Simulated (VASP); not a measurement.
Here is a VASP 6.6.1 calculation.

File INCAR:

```
SYSTEM = Be
PREC = Accurate
ENCUT = 520
EDIFF = 1E-8
ISMEAR = -1
SIGMA = 0.08
LREAL = .FALSE.
LASPH = .TRUE.
NELM = 80
ALGO = Normal
ISIF = 2
LWAVE = .FALSE.
LCHARG = .FALSE.
GGA = PE
LEFG = .TRUE.
NBANDS = 9
```

File KPOINTS:

```
Automatic mesh
0
G
  20 20 20
  0 0 0
```

The input POSCAR:

```
Be
1.0
    0.0000000000      2.4806809303      2.4806809303
    2.4806809303      0.0000000000      2.4806809303
    2.4806809303      2.4806809303      0.0000000000
Be
2
Direct
    0.0000000000      0.0000000000      0.0000000000
    0.2500000000      0.2500000000      0.2500000000
```

Potentials or basis: VASP PAW PBE potentials, release 64 (Be).

Command:

```bash
$ cat potpaw_PBE.64/Be/POTCAR > POTCAR
$ mpirun -np 1 vasp_std > vasp.out
```

Q: Estimate the pressure.

A: -1.5 GPa.

Q: Predict the band gap on the k mesh.

A: Zero (bands 2 and 3 overlap by 5.98 eV).

The VASP run behind this (2 atoms in its input) took 96 s (wall time) on one MPI rank of Intel Xeon 8259CL. The host was shared, so the time is rough.
